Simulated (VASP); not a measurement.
A run of VASP 6.6.1 is set up as follows.

Contents of INCAR:

```
SYSTEM = AlH2
PREC     = Accurate       ! precision mode
ENCUT    = 500            ! plane-wave cutoff, eV
EDIFF    = 1E-6           ! SCF threshold, eV
ISMEAR   = 0              ! smearing method
SIGMA    = 0.1            ! smearing width, eV
LREAL    = .False.        ! projectors in reciprocal space
LASPH    = .True.         ! aspherical terms in the spheres
NELM     = 120            ! most SCF steps
ALGO     = Normal         ! electronic algorithm
ISIF     = 2              ! what is computed and relaxed
LWAVE    = .False.        ! write WAVECAR
LCHARG   = .False.        ! write CHGCAR
GGA      = PE             ! functional
NBANDS   = 14             ! bands
GGA_COMPAT= .False.
```

File KPOINTS:

```
Automatic mesh
0
Gamma
  3 3 6
  0 0 0
```

File POSCAR:

```
AlH2
1.0
    5.9679189309      0.0000000000      0.0000000000
   -2.9839594654      5.1683694019      0.0000000000
    0.0000000000      0.0000000000      2.6750393213
Al H
2 4
Direct
    0.3333333333      0.6666666667      0.0000000000
    0.6666666667      0.3333333333      0.0000000000
    0.5000000000      0.0000000000      0.0000000000
    0.0000000000      0.5000000000      0.0000000000
    0.5000000000      0.5000000000      0.0000000000
    0.0000000000      0.0000000000      0.5000000000
```

Potentials or basis: VASP PAW PBE potentials, release 64 (Al, H).

Run with:

```console
$ cat potpaw_PBE.64/Al/POTCAR potpaw_PBE.64/H/POTCAR > POTCAR
$ mpirun -np 1 vasp_std > vasp.out
```

(1) What does it give for the band gap on the k mesh?

(2) Estimate the pressure.

## Answers

(1) zero (bands 5 and 6 overlap by 0.82 eV).

(2) 0.2 GPa.

Caveat: the k points lie up to 0.41 Å⁻¹ apart, too coarse for converged energies and pressures of a metal.

Cost: the PBE single point behind this (6 atoms in its input) took 18 s of wall time on one MPI rank of Intel Xeon (Emerald Rapids). The host was shared with other jobs.
